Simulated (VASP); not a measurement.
# Ga (Fm-3m) in VASP: single point with PBEsol

Aim: the single point of Ga with PBEsol.

Everything below comes from runs of VASP 6.6.1. Logs are shortened: lines on timing, memory, paths and dates and some standing lists are left out, and cuts for length are marked.

## 1. The cell of the first run

It takes space group Fm-3m (No. 225, cubic). The conventional cell has a = 7.381 Å, b = 7.381 Å, c = 7.381 Å, α = 90.00°, β = 90.00°, γ = 90.00°.

This isn't the form of Ga at room conditions, which is orthorhombic.

## 2. Single point, PBEsol

The input, INCAR:

```
SYSTEM = Ga
  PREC = Accurate
  ENCUT = 500
  EDIFF = 1E-6
  ISMEAR = -1
  SIGMA = 0.05
  LREAL = .FALSE.
  LASPH = .TRUE.
  NELM = 120
  ALGO = Normal
  ISIF = 2
  LWAVE = .FALSE.
  LCHARG = .FALSE.
  GGA = PS
  NBANDS = 12
  GGA_COMPAT = .FALSE.
```

The input, KPOINTS:

```
regular mesh
0
G
  6 6 6
  0 0 0
```

The input, POSCAR:

```
Ga
1.0
    0.0000000000      3.6903230000      3.6903230000
    3.6903230000      0.0000000000      3.6903230000
    3.6903230000      3.6903230000      0.0000000000
Ga
1
Direct
    0.0000000000      0.0000000000      0.0000000000
```

Potentials or basis: VASP PAW PBE potentials, release 64 (Ga_d).

The run is started by

```bash
$ cat potpaw_PBE.64/Ga_d/POTCAR > POTCAR
$ mpirun -np 1 vasp_std > vasp.out
```

OUTCAR:

```text
SYSTEM = Ga
   PREC = Accurate
   ENCUT = 500
   EDIFF = 1E-6
   ISMEAR = -1
   LREAL = .FALSE.
   LASPH = .TRUE.
   NELM = 120
   ISIF = 2
   GGA = PS

 ion  position               nearest neighbor table
   1  0.000  0.000  0.000-

  LATTYP: Found a face centered cubic cell.
 ALAT       =     7.3806460000

  Lattice vectors:

 A1 = (   0.0000000000,   3.6903230000,   3.6903230000)
 A2 = (   3.6903230000,   0.0000000000,   3.6903230000)
 A3 = (   3.6903230000,   3.6903230000,   0.0000000000)

Analysis of symmetry for initial positions (statically):
=====================================================================
 Subroutine PRICEL returns:
 Original cell was already a primitive cell.

 Routine SETGRP: Setting up the symmetry group for a
 face centered cubic supercell.

 Subroutine GETGRP returns: Found 48 space group operations
 (whereof 48 operations were pure point group operations)
 out of a pool of 48 trial point group operations.

The static configuration has the point symmetry O_h .

Analysis of symmetry for dynamics (positions and initial velocities):
=====================================================================
 Subroutine PRICEL returns:
 Original cell was already a primitive cell.

 Routine SETGRP: Setting up the symmetry group for a
 face centered cubic supercell.

 Subroutine GETGRP returns: Found 48 space group operations
 (whereof 48 operations were pure point group operations)
 out of a pool of 48 trial point group operations.

The dynamic configuration has the point symmetry O_h .

 Subroutine INISYM returns: Found 48 space group operations
 (whereof 48 operations are pure point group operations),
 and found     1 'primitive' translations

----------------------------------------------------------------------------------------

                                     Primitive cell

  volume of cell :     100.5132

  direct lattice vectors                    reciprocal lattice vectors
     0.000000000  3.690323000  3.690323000    -0.135489495  0.135489495  0.135489495
     3.690323000  0.000000000  3.690323000     0.135489495 -0.135489495  0.135489495
     3.690323000  3.690323000  0.000000000     0.135489495  0.135489495 -0.135489495

  length of vectors
     5.218904836  5.218904836  5.218904836     0.234674689  0.234674689  0.234674689

  position of ions in fractional coordinates (direct lattice)
     0.000000000  0.000000000  0.000000000

  ion indices of the primitive-cell ions
   primitive index   ion index
                 1           1

----------------------------------------------------------------------------------------

 KPOINTS: regular mesh

Automatic generation of k-mesh.
 Grid dimensions read from file:
 generate k-points for:    6    6    6

 Generating k-lattice:

  Cartesian coordinates                     Fractional coordinates (reciprocal lattice)
    -0.022581583  0.022581583  0.022581583     0.166666667  0.000000000  0.000000000
     0.022581583 -0.022581583  0.022581583     0.000000000  0.166666667  0.000000000
     0.022581583  0.022581583 -0.022581583     0.000000000  0.000000000  0.166666667

  Length of vectors
     0.039112448  0.039112448  0.039112448

  Shift w.r.t. Gamma in fractional coordinates (k-lattice)
     0.000000000  0.000000000  0.000000000

 Subroutine IBZKPT returns following result:
 ===========================================

 Found     16 irreducible k-points:

 Following reciprocal coordinates:
            Coordinates               Weight
  0.000000  0.000000  0.000000      1.000000
  0.166667  0.000000  0.000000      8.000000
  0.333333  0.000000  0.000000      8.000000
  0.500000  0.000000  0.000000      4.000000
  0.166667  0.166667  0.000000      6.000000
  0.333333  0.166667  0.000000     24.000000
[... 8 lines left out ...]
 -0.333333  0.333333  0.166667     24.000000
 -0.333333  0.500000  0.166667     12.000000
   k-points           NKPTS =     16   k-points in BZ     NKDIM =     16   number of bands    NBANDS=     12
   number of dos      NEDOS =    301   number of ions     NIONS =      1
   total plane-waves  NPLWV =  64000
   dimension x,y,z NGX =    40 NGY =   40 NGZ =   40
   dimension x,y,z NGXF=    80 NGYF=   80 NGZF=   80
   ions per type =               1
   NGX,Y,Z   is equivalent  to a cutoff of  12.74, 12.74, 12.74 a.u.
   NGXF,Y,Z  is equivalent  to a cutoff of  25.48, 25.48, 25.48 a.u.
 SYSTEM =  Ga
   PREC   = accura    normal or accurate (medium, high low for compatibility)
   ISTART =      0    job   : 0-new  1-cont  2-samecut
   ICHARG =      2    charge: 1-file 2-atom 10-const
   ISPIN  =      1    spin polarized calculation?
   LNONCOLLINEAR =      F non collinear calculations
   LSORBIT =      F    spin-orbit coupling
   LASPH  =      T    aspherical Exc in radial PAW
   ENCUT  =  500.0 eV  36.75 Ry    6.06 a.u.   9.52  9.52  9.52*2*pi/ulx,y,z
   NELM   =    120;   NELMIN=  2; NELMDL= -5     # of ELM steps
   EDIFF  = 0.1E-05   stopping-criterion for ELM
   LREAL  =      F    real-space projection
   EDIFFG = 0.1E-04   stopping-criterion for IOM
   NSW    =      0    number of steps for IOM
   IBRION =     -1    ionic relax: 0-MD 1-quasi-New 2-CG
   NFREE  =      0    steps in history (QN), initial steepest desc. (CG)
   ISIF   =      2    stress and relaxation
   ISYM   =      2    0-nonsym 1-usesym 2-fastsym
   POTIM  = 0.5000    time-step for ionic-motion
   TEBEG  =    0.0;   TEEND  =   0.0 temperature during run
   PSTRESS=    0.0 pullay stress
   NELECT =      13.0000    total number of electrons
   NUPDOWN=      -1.0000    fix difference up-down
   EMIN   =  10.00;   EMAX   =-10.00  energy-range for DOS
   EFERMI =   0.00;   METHOD = LEGACY
   ISMEAR =    -1;   SIGMA  =   0.05  broadening in eV -4-tet -1-fermi 0-gaus
   EFERMI_NEDOS =   21; number of points for ismear=-14 and -15
   IALGO  =     38    algorithm
   IMIX   =      4    mixing-type and parameters
     AMIX     =   0.40;   BMIX     =  1.00
     AMIX_MAG =   1.60;   BMIX_MAG =  1.00
  volume/ion in A,a.u.               =     100.51       678.30
  Fermi-wavevector in a.u.,A,eV,Ry     =   0.827907  1.564517  9.325842  0.685430
  Thomas-Fermi vector in A             =   1.940192
   LORBIT       =      0    0 simple, 1 ext, 2 COOP (PROOUT), +10 PAW based schemes
   GGA     = PS    functional components
   LHFCALC =     F    Hartree Fock is set to
   AEXX    =    0.0000 exact exchange contribution
   IVDW    =     0    specifies the selected vdW correction
   LEPSILON=     F    determine dielectric tensor
   LRPA    =     F    only Hartree local field effects (RPA)
 non-spin polarized calculation
  energy-cutoff  :      500.00
  volume of cell :      100.51
 maximum number of plane-waves:      2637
 NGX is ok and might be reduce to    40
   NGX = 19   NGY = 19   NGZ = 19

 number of electron      13.0000010 magnetization

 Free energy of the ion-electron system (eV)
  ---------------------------------------------------
  ext. energy  EPLUGINS =         0.00000000
  ---------------------------------------------------
  free energy    TOTEN  =        -0.93988932 eV

  energy without entropy =       -0.90794690  energy(sigma->0) =       -0.92391811

 E-fermi :  -1.4428     XC(G=0):  -4.9955

 val. band max:       -1.4556161839   @ k =  -0.3333   0.3333   0.1667
 cond. band min:      -1.4191818001   @ k =   0.5000   0.3333   0.1667
 fundamental gap:      0.0364343838
 Fermi energy:        -1.4428002802

 k-point     1 :       0.0000    0.0000    0.0000
  band No.  band energies     occupation
      1     -17.4292      2.00000
      2     -17.4292      2.00000
      3     -17.4292      2.00000
      4     -17.4288      2.00000
      5     -17.4288      2.00000
      6      -7.4525      2.00000
      7       0.4529      0.00000
      8       0.4529      0.00000
      9       0.4529      0.00000
     10       1.4191      0.00000
     11       5.3215      0.00000
     12       5.3215      0.00000

 k-point     2 :       0.1667    0.0000    0.0000
  band No.  band energies     occupation
      1     -17.4292      2.00000
      2     -17.4291      2.00000
      3     -17.4291      2.00000
      4     -17.4288      2.00000
      5     -17.4288      2.00000
      6      -7.3703      2.00000
      7      -0.4986      0.00000
      8       0.3816      0.00000
      9       0.3816      0.00000
     10       2.2863      0.00000
     11       4.6761      0.00000
     12       5.4873      0.00000

 k-point     3 :       0.3333    0.0000    0.0000
  band No.  band energies     occupation
      1     -17.4291      2.00000
      2     -17.4291      2.00000
      3     -17.4291      2.00000
      4     -17.4285      2.00000
      5     -17.4285      2.00000
      6      -7.1891      2.00000
      7      -1.4989      1.50852
      8       0.2545      0.00000
      9       0.2545      0.00000
     10       2.6551      0.00000
     11       4.9773      0.00000
     12       5.1675      0.00000
[... 166 lines left out ...]
 k-point    15 :      -0.3333    0.3333    0.1667
  band No.  band energies     occupation
      1     -17.4291      2.00000
      2     -17.4289      2.00000
      3     -17.4287      2.00000
      4     -17.4286      2.00000
      5     -17.4283      2.00000
      6      -6.9984      2.00000
      7      -1.4556      1.12746
      8      -0.8931      0.00003
      9      -0.2747      0.00000
     10       3.5002      0.00000
     11       4.0748      0.00000
     12       5.1240      0.00000

 k-point    16 :      -0.3333    0.5000    0.1667
  band No.  band energies     occupation
      1     -17.4293      2.00000
      2     -17.4291      2.00000
      3     -17.4285      2.00000
      4     -17.4285      2.00000
      5     -17.4281      2.00000
      6      -6.9680      2.00000
      7      -1.4147      0.72576
      8      -0.8066      0.00001
      9      -0.5651      0.00000
     10       2.9740      0.00000
     11       3.9542      0.00000
     12       5.6989      0.00000

------------------------ aborting loop because EDIFF is reached ----------------------------------------

  FORCE on cell =-STRESS in cart. coord.  units (eV):
  Direction    XX          YY          ZZ          XY          YZ          ZX
  --------------------------------------------------------------------------------------
  -------------------------------------------------------------------------------------
  Total       -1.0550107     -1.0550107     -1.0550107     -0.0000000     -0.0000000      0.0000000
  in kB      -16.8168372    -16.8168372    -16.8168372     -0.0000000     -0.0000000      0.0000000
  external PRESSURE =     -16.8168372 kB  Pullay stress =       0.0000000 kB

 VOLUME and BASIS-vectors are now :
 -----------------------------------------------------------------------------
  energy-cutoff  :      500.00
  volume of cell :      100.51
      direct lattice vectors                 reciprocal lattice vectors
     0.000000000  3.690323000  3.690323000    -0.135489495  0.135489495  0.135489495
     3.690323000  0.000000000  3.690323000     0.135489495 -0.135489495  0.135489495
     3.690323000  3.690323000  0.000000000     0.135489495  0.135489495 -0.135489495

 POSITION                                       TOTAL-FORCE (eV/Angst)
 -----------------------------------------------------------------------------------
      0.00000      0.00000      0.00000        -0.000000      0.000000      0.000000
 -----------------------------------------------------------------------------------
    total drift:                               -0.000000     -0.000000     -0.000000

  FREE ENERGIE OF THE ION-ELECTRON SYSTEM (eV)
  ---------------------------------------------------
  free  energy   TOTEN  =        -0.9398893200 eV

  energy  without entropy=       -0.9079468967  energy(sigma->0) =       -0.92391811
```

It took 9.5 s on 1 thread of Intel Xeon 6975P-C (Granite Rapids), shared host; peak memory 0.22 GiB.

What came out:

```yaml
Free_energy: -0.9399 eV
Pressure: -1.7 GPa
Band_gap_on_the_k_mesh: zero (an odd number of electrons rules out a gap without spin polarisation)
```

Levels at points of the mesh, in eV from the Fermi level:
```tsv
k point	band 2	band 3	band 4	band 5	band 6	band 7	band 8	band 9	band 10	band 11
(0.00, 0.00, 0.00)	-15.99	-15.99	-15.99	-15.99	-6.01	1.90	1.90	1.90	2.86	6.76
(0.50, 0.00, 0.00)	-15.99	-15.99	-15.99	-15.99	-5.64	-0.45	1.64	1.64	4.04	6.38
(0.50, 0.50, 0.00)	-15.99	-15.99	-15.99	-15.99	-5.53	-0.21	1.09	1.09	3.58	4.49
```

Caveat: the PAW data sets were made with another functional, which shifts forces and pressure a little.
